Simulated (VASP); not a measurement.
The system is Li3ZrO.

```xyz
5
Lattice="3.7403 0.0000 0.0000 0.0000 3.7403 0.0000 0.0000 0.0000 3.7403" Properties=species:S:1:pos:R:3 pbc="T T T"
Li    1.8701    0.0000    0.0000
Li    0.0000    1.8701    0.0000
Li    0.0000    0.0000    1.8701
Zr    1.8701    1.8701    1.8701
O     0.0000    0.0000    0.0000
```

The cell was generated, and may not be a known phase.

- Program: VASP 6.6.1
- Task: relaxation of cell and atoms
- Functional: PBE
- Potentials or basis: VASP PAW PBE potentials, release 64 (Li_sv, Zr_sv, O)
- Cutoff: 750 eV
- k mesh: 4 × 4 × 4
- Occupations: gaussian, width 0.2 eV
- Spin: no spin polarisation

At the start: pressure 22.6 GPa; volume 10.46 Å³/atom.

Task: Where does the relaxation end?

Result: Over 4 steps the energy falls by 189.7 meV/atom and the volume is 13.87 Å³/atom (+32.5 %); space group Pm-3m (No. 221, to 0.1 Å) before and after.

The path:
```csv
step,energy change (eV),largest force (eV/Å),pressure (GPa),volume (Å³)
1,0.0000,0.0000,22.57,52.32
2,-0.8918,0.0000,3.99,64.30
3,-0.9378,0.0000,-1.47,71.48
4,-0.9487,0.0000,-0.13,69.34
```

Final structure:
```
Li Zr O
1.0
     4.10830    0.00000    0.00000
     0.00000    4.10830    0.00000
     0.00000    0.00000    4.10830
Li Zr O
3 1 1
Cartesian
  2.0541 0.0000 0.0000
  0.0000 2.0541 0.0000
  0.0000 0.0000 2.0541
  2.0541 2.0541 2.0541
  0.0000 0.0000 0.0000
```

Caveat: the k points lie up to 0.38 Å⁻¹ apart in the final cell, too coarse for converged energies and pressures of a metal; the volume moved by over 15 % at a fixed basis, so the end points are rough.

Cost: the PBE cell relaxation behind this (5 atoms in its input) took 72 s of wall time on one MPI rank of Intel Xeon (Emerald Rapids). Command: `mpirun -np 1 vasp_std > vasp.out`. The host was shared with other jobs, which can slow a run.
